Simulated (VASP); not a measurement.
# Si5Mo2 (R-3m) in VASP: single point with PBE

Aim: the single point of Si5Mo2 with PBE.

Everything below comes from runs of VASP 6.6.1. Logs are shortened: lines on timing, memory, paths and dates and some standing lists are left out, and cuts for length are marked.

## Step 1: The cell of the first run

The structure is trigonal, space group R-3m (No. 166). The conventional cell has a = 7.631 Å, b = 7.631 Å, c = 9.730 Å, α = 90.00°, β = 90.00°, γ = 120.00°. Si (site symmetry 2/m) has 2 Mo at 2.34 Å and 2 Si at 2.74 Å within 3.1 Å. Si (site symmetry -3m) has 2 Mo at 2.41 Å and 6 Si at 2.74 Å within 3.2 Å. Si (site symmetry -3m) has 2 Mo at 2.46 Å within 3.2 Å. Within 3.1 Å of Mo (site symmetry 3m) lie 5 Si at 2.34 to 2.46 Å.

The cell was generated, and may not be a known phase.

## Step 2: Single point, PBE

INCAR reads:

```
SYSTEM = Si5Mo2
PREC = Accurate ; ENCUT = 500
EDIFF = 1E-6 ; ISMEAR = 0
SIGMA = 0.2 ; LREAL = .False.
LASPH = .True. ; NELM = 120
ALGO = Normal ; ISIF = 2
LWAVE = .False. ; LCHARG = .False.
GGA = PE ; NBANDS = 33
GGA_COMPAT = .False.
```

KPOINTS reads:

```
regular mesh
0
Gamma
  3 3 3
  0 0 0
```

POSCAR reads:

```
Si5Mo2
1.0
    3.8155940858      2.2029342743      3.2431953856
   -3.8155940858      2.2029342743      3.2431953856
    0.0000000000     -4.4058685434      3.2431953891
Si Mo
5 2
Direct
    0.5000000000      0.5000000000      0.0000000000
    0.0000000000      0.5000000000      0.5000000000
    0.5000000000      0.0000000000      0.5000000000
    0.5000000000      0.5000000000      0.5000000000
    0.0000000000      0.0000000000      0.0000000000
    0.2525825862      0.2525825862      0.2525825862
    0.7474174138      0.7474174138      0.7474174138
```

Potentials or basis: VASP PAW PBE potentials, release 64 (Si, Mo_sv).

Started as:

```bash
cat potpaw_PBE.64/Si/POTCAR potpaw_PBE.64/Mo_sv/POTCAR > POTCAR
mpirun -np 1 vasp_std > vasp.out
```

OUTCAR:

```text
SYSTEM = Si5Mo2
   PREC = Accurate
   ENCUT = 500
   EDIFF = 1E-6
   ISMEAR = 0
   LREAL = .False.
   LASPH = .True.
   NELM = 120
   ISIF = 2
   GGA = PE

 ion  position               nearest neighbor table
   1  0.500  0.500  0.000-   6 2.34   7 2.34   4 2.74   4 2.74
   2  0.000  0.500  0.500-   6 2.34   7 2.34   4 2.74   4 2.74
   3  0.500  0.000  0.500-   6 2.34   7 2.34   4 2.74   4 2.74
   4  0.500  0.500  0.500-   6 2.41   7 2.41   1 2.74   1 2.74   3 2.74   2 2.74   3 2.74   2 2.74

   5  0.000  0.000  0.000-   6 2.46   7 2.46
   6  0.253  0.253  0.253-   2 2.34   3 2.34   1 2.34   4 2.41   5 2.46
   7  0.747  0.747  0.747-   2 2.34   3 2.34   1 2.34   4 2.41   5 2.46

  LATTYP: Found a trigonal (rhomboedric) cell.
 ALAT       =     5.4708311940
 COS(alpha) =     0.0271459293

  Lattice vectors:

 A1 = (   3.8155940858,   2.2029342743,   3.2431953856)
 A2 = (  -3.8155940858,   2.2029342743,   3.2431953856)
 A3 = (   0.0000000000,  -4.4058685434,   3.2431953891)

Analysis of symmetry for initial positions (statically):
=====================================================================
 Subroutine PRICEL returns:
 Original cell was already a primitive cell.

 Routine SETGRP: Setting up the symmetry group for a
 trigonal (rhombohedral) supercell.

 Subroutine GETGRP returns: Found 12 space group operations
 (whereof 12 operations were pure point group operations)
 out of a pool of 12 trial point group operations.

The static configuration has the point symmetry D_3d.

Analysis of symmetry for dynamics (positions and initial velocities):
=====================================================================
 Subroutine PRICEL returns:
 Original cell was already a primitive cell.

 Routine SETGRP: Setting up the symmetry group for a
 trigonal (rhombohedral) supercell.

 Subroutine GETGRP returns: Found 12 space group operations
 (whereof 12 operations were pure point group operations)
 out of a pool of 12 trial point group operations.

The dynamic configuration has the point symmetry D_3d.

 Subroutine INISYM returns: Found 12 space group operations
 (whereof 12 operations are pure point group operations),
 and found     1 'primitive' translations

----------------------------------------------------------------------------------------

                                     Primitive cell

  volume of cell :     163.5641

  direct lattice vectors                    reciprocal lattice vectors
     3.815594086  2.202934274  3.243195386     0.131041193  0.075656668  0.102779294
    -3.815594086  2.202934274  3.243195386    -0.131041193  0.075656668  0.102779294
     0.000000000 -4.405868543  3.243195389     0.000000000 -0.151313336  0.102779294

  length of vectors
     5.470831194  5.470831194  5.470831194     0.182918859  0.182918859  0.182918859

  position of ions in fractional coordinates (direct lattice)
     0.500000000  0.500000000  0.000000000
     0.000000000  0.500000000  0.500000000
     0.500000000  0.000000000  0.500000000
     0.500000000  0.500000000  0.500000000
     0.000000000  0.000000000  0.000000000
     0.252582586  0.252582586  0.252582586
     0.747417414  0.747417414  0.747417414

  ion indices of the primitive-cell ions
   primitive index   ion index
                 1           1
                 2           2
                 3           3
                 4           4
                 5           5
                 6           6
                 7           7

----------------------------------------------------------------------------------------

 KPOINTS: regular mesh

Automatic generation of k-mesh.
 Grid dimensions read from file:
 generate k-points for:    3    3    3

 Generating k-lattice:

  Cartesian coordinates                     Fractional coordinates (reciprocal lattice)
     0.043680398  0.025218889  0.034259765     0.333333333  0.000000000  0.000000000
    -0.043680398  0.025218889  0.034259765     0.000000000  0.333333333  0.000000000
     0.000000000 -0.050437779  0.034259765    -0.000000000 -0.000000000  0.333333333

  Length of vectors
     0.060972953  0.060972953  0.060972953

  Shift w.r.t. Gamma in fractional coordinates (k-lattice)
     0.000000000  0.000000000  0.000000000

 Subroutine IBZKPT returns following result:
 ===========================================

 Found      6 irreducible k-points:

 Following reciprocal coordinates:
            Coordinates               Weight
  0.000000  0.000000  0.000000      1.000000
  0.333333  0.000000 -0.000000      6.000000
  0.333333  0.333333 -0.000000      6.000000
 -0.333333  0.333333  0.000000      6.000000
  0.333333  0.333333  0.333333      2.000000
 -0.333333  0.333333  0.333333      6.000000
   k-points           NKPTS =      6   k-points in BZ     NKDIM =      6   number of bands    NBANDS=     33
   number of dos      NEDOS =    301   number of ions     NIONS =      7
   total plane-waves  NPLWV =  64000
   dimension x,y,z NGX =    40 NGY =   40 NGZ =   40
   dimension x,y,z NGXF=    80 NGYF=   80 NGZF=   80
   ions per type =               5   2
   NGX,Y,Z   is equivalent  to a cutoff of  12.16, 12.16, 12.16 a.u.
   NGXF,Y,Z  is equivalent  to a cutoff of  24.31, 24.31, 24.31 a.u.
 SYSTEM =  Si5Mo2
   PREC   = accura    normal or accurate (medium, high low for compatibility)
   ISTART =      0    job   : 0-new  1-cont  2-samecut
   ICHARG =      2    charge: 1-file 2-atom 10-const
   ISPIN  =      1    spin polarized calculation?
   LNONCOLLINEAR =      F non collinear calculations
   LSORBIT =      F    spin-orbit coupling
   LASPH  =      T    aspherical Exc in radial PAW
   ENCUT  =  500.0 eV  36.75 Ry    6.06 a.u.   9.97  9.97  9.97*2*pi/ulx,y,z
   NELM   =    120;   NELMIN=  2; NELMDL= -5     # of ELM steps
   EDIFF  = 0.1E-05   stopping-criterion for ELM
   LREAL  =      F    real-space projection
   EDIFFG = 0.1E-04   stopping-criterion for IOM
   NSW    =      0    number of steps for IOM
   IBRION =     -1    ionic relax: 0-MD 1-quasi-New 2-CG
   NFREE  =      0    steps in history (QN), initial steepest desc. (CG)
   ISIF   =      2    stress and relaxation
   ISYM   =      2    0-nonsym 1-usesym 2-fastsym
   POTIM  = 0.5000    time-step for ionic-motion
   TEBEG  =    0.0;   TEEND  =   0.0 temperature during run
   PSTRESS=    0.0 pullay stress
   NELECT =      48.0000    total number of electrons
   NUPDOWN=      -1.0000    fix difference up-down
   EMIN   =  10.00;   EMAX   =-10.00  energy-range for DOS
   EFERMI =   0.00;   METHOD = LEGACY
   ISMEAR =     0;   SIGMA  =   0.20  broadening in eV -4-tet -1-fermi 0-gaus
   EFERMI_NEDOS =   21; number of points for ismear=-14 and -15
   IALGO  =     38    algorithm
   IMIX   =      4    mixing-type and parameters
     AMIX     =   0.40;   BMIX     =  1.00
     AMIX_MAG =   1.60;   BMIX_MAG =  1.00
  volume/ion in A,a.u.               =      23.37       157.68
  Fermi-wavevector in a.u.,A,eV,Ry     =   1.087909  2.055850 16.103120  1.183546
  Thomas-Fermi vector in A             =   2.224079
   LORBIT       =      0    0 simple, 1 ext, 2 COOP (PROOUT), +10 PAW based schemes
   GGA     = PE    functional components
   LHFCALC =     F    Hartree Fock is set to
   AEXX    =    0.0000 exact exchange contribution
   IVDW    =     0    specifies the selected vdW correction
   LEPSILON=     F    determine dielectric tensor
   LRPA    =     F    only Hartree local field effects (RPA)
 non-spin polarized calculation
 Gauss-broadening in eV      SIGMA  =   0.20
  energy-cutoff  :      500.00
  volume of cell :      163.56
 maximum number of plane-waves:      4159
   NGX = 19   NGY = 19   NGZ = 19

 number of electron      47.9999994 magnetization

 Free energy of the ion-electron system (eV)
  ---------------------------------------------------
  ext. energy  EPLUGINS =         0.00000000
  ---------------------------------------------------
  free energy    TOTEN  =       -43.52824904 eV

  energy without entropy =      -43.43788463  energy(sigma->0) =      -43.48306684

 E-fermi :   4.9202     XC(G=0):  -9.4295

 val. band max:        4.8565905251   @ k =   0.3333   0.0000  -0.0000
 cond. band min:       4.9847712061   @ k =  -0.3333   0.3333   0.0000
 fundamental gap:      0.1281806810
 Fermi energy:         4.9202458257

 k-point     1 :       0.0000    0.0000    0.0000
  band No.  band energies     occupation
      1     -55.3274      2.00000
      2     -55.3266      2.00000
      3     -29.6089      2.00000
      4     -29.6015      2.00000
      5     -29.4896      2.00000
      6     -29.4896      2.00000
[... 25 lines left out ...]
     32       7.7039      0.00000
     33      10.1573      0.00000

 k-point     2 :       0.3333    0.0000   -0.0000
  band No.  band energies     occupation
      1     -55.3272      2.00000
      2     -55.3268      2.00000
      3     -29.6073      2.00000
      4     -29.6033      2.00000
      5     -29.4890      2.00000
      6     -29.4881      2.00000
[... 25 lines left out ...]
     32       7.9886      0.00000
     33       8.7719      0.00000

 k-point     3 :       0.3333    0.3333   -0.0000
  band No.  band energies     occupation
      1     -55.3271      2.00000
      2     -55.3269      2.00000
      3     -29.6066      2.00000
      4     -29.6040      2.00000
      5     -29.4900      2.00000
      6     -29.4876      2.00000
[... 25 lines left out ...]
     32       7.7270      0.00000
     33       8.4406      0.00000

 k-point     4 :      -0.3333    0.3333    0.0000
  band No.  band energies     occupation
      1     -55.3271      2.00000
      2     -55.3269      2.00000
      3     -29.6082      2.00000
      4     -29.6025      2.00000
      5     -29.4894      2.00000
      6     -29.4866      2.00000
[... 25 lines left out ...]
     32       7.9370      0.00000
     33       8.1126      0.00000

 k-point     5 :       0.3333    0.3333    0.3333
  band No.  band energies     occupation
      1     -55.3272      2.00000
      2     -55.3268      2.00000
      3     -29.6079      2.00000
      4     -29.6028      2.00000
      5     -29.4892      2.00000
      6     -29.4892      2.00000
[... 25 lines left out ...]
     32       8.3777      0.00000
     33       8.7363      0.00000

 k-point     6 :      -0.3333    0.3333    0.3333
  band No.  band energies     occupation
      1     -55.3271      2.00000
      2     -55.3269      2.00000
      3     -29.6068      2.00000
      4     -29.6039      2.00000
      5     -29.4892      2.00000
      6     -29.4883      2.00000
[... 25 lines left out ...]
     32       8.4287      0.00000
     33       8.8296      0.00000

------------------------ aborting loop because EDIFF is reached ----------------------------------------

  FORCE on cell =-STRESS in cart. coord.  units (eV):
  Direction    XX          YY          ZZ          XY          YZ          ZX
  --------------------------------------------------------------------------------------
  -------------------------------------------------------------------------------------
  Total        0.0953370      0.0953370     -0.0013812      0.0000000     -0.0000000      0.0000000
  in kB        0.9338646      0.9338646     -0.0135292      0.0000000     -0.0000000      0.0000000
  external PRESSURE =       0.6180667 kB  Pullay stress =       0.0000000 kB

 VOLUME and BASIS-vectors are now :
 -----------------------------------------------------------------------------
  energy-cutoff  :      500.00
  volume of cell :      163.56
      direct lattice vectors                 reciprocal lattice vectors
     3.815594086  2.202934274  3.243195386     0.131041193  0.075656668  0.102779294
    -3.815594086  2.202934274  3.243195386    -0.131041193  0.075656668  0.102779294
     0.000000000 -4.405868543  3.243195389     0.000000000 -0.151313336  0.102779294

 POSITION                                       TOTAL-FORCE (eV/Angst)
 -----------------------------------------------------------------------------------
      0.00000      2.20293      3.24320        -0.000000      0.000000     -0.000000
     -1.90780     -1.10147      3.24320        -0.000000      0.000000     -0.000000
      1.90780     -1.10147      3.24320        -0.000000      0.000000     -0.000000
      0.00000      0.00000      4.86479         0.000000      0.000000     -0.000000
      0.00000      0.00000      0.00000         0.000000      0.000000     -0.000000
      0.00000      0.00000      2.45752         0.000000     -0.000000     -0.039491
      0.00000      0.00000      7.27206         0.000000      0.000000      0.039491
 -----------------------------------------------------------------------------------
    total drift:                               -0.000000     -0.000000      0.000000

  FREE ENERGIE OF THE ION-ELECTRON SYSTEM (eV)
  ---------------------------------------------------
  free  energy   TOTEN  =       -43.5282490359 eV

  energy  without entropy=      -43.4378846348  energy(sigma->0) =      -43.48306684
```

Run time: 37 s. Hardware: 1 thread of Intel Xeon 8481C, shared host; peak memory 0.24 GiB.

Results:

```
Free energy            : -43.5282 eV
Pressure               : 0.1 GPa
Largest force          : 0.039 eV/Å
Band gap on the k mesh : zero (bands 24 and 25 overlap by 0.05 eV)
```

Forces in eV/Å, atoms in the order of the input:
```
Si   0.000  0.000  0.000
Si   0.000  0.000  0.000
Si   0.000  0.000  0.000
Si   0.000  0.000  0.000
Si   0.000  0.000  0.000
Mo   0.000  0.000 -0.039
Mo   0.000  0.000  0.039
```

Caveat: the k points lie up to 0.38 Å⁻¹ apart.

The gap in the log of VASP goes by the Fermi energy; the results here count the filled bands.